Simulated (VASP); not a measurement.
Crystal: AlP2.

```xyz
3
Lattice="1.7083 0.9863 4.8038 -1.7083 0.9863 4.8038 0.0000 -1.9726 4.8038" Properties=species:S:1:pos:R:3 pbc="T T T"
Al    0.0000    0.0000    0.0000
P     0.0000    0.0000   11.2179
P     0.0000    0.0000    3.1934
```

```yaml
Program: VASP 6.6.1
Task: relaxation of cell and atoms
Functional: PBE
Potentials_or_basis: VASP PAW PBE potentials, release 64 (Al, P)
Cutoff: 600 eV
k_mesh: 18 × 18 × 18
Occupations: gaussian, width 0.1 eV
Spin: no spin polarisation
```

At the start: pressure -0.3 GPa; volume 16.19 Å³/atom.

**Question.** How do energy, volume and symmetry change on relaxing?

**Answer.** Over 7 steps the energy falls by 3.4 meV/atom and the volume is 16.00 Å³/atom (-1.2 %); space group R-3m (No. 166, to 0.1 Å) before and after.

The path:
```csv
step,energy change (eV),largest force (eV/Å),pressure (GPa),volume (Å³)
1,0.0000,0.0907,-0.27,48.56
2,-0.0067,0.0992,-0.22,48.37
3,-0.0069,0.1305,-0.21,48.34
4,-0.0085,0.1013,0.03,48.15
5,-0.0098,0.0366,0.54,47.78
6,-0.0102,0.0224,-0.19,48.10
7,-0.0103,0.0026,0.06,47.99
```

Final structure:
```
CELL_PARAMETERS angstrom
1.68240 0.97134 4.89463
-1.68240 0.97134 4.89463
0.00000 -1.94267 4.89463
ATOMIC_POSITIONS crystal
Al 0.00000 0.00000 0.00000
P 0.77960 0.77960 0.77960
P 0.22040 0.22040 0.22040
```

Caveat: an odd number of electrons without spin polarisation forces a metal; a magnetic or distorted state may lie lower.

Run time: the PBE cell relaxation behind this (3 atoms in its input) took 31 min of wall time on one MPI rank of Intel Xeon Platinum 8275CL (Skylake/Cascade Lake). Command: `mpirun -np 1 vasp_std > vasp.out`. The host was shared with other jobs, which can slow a run.
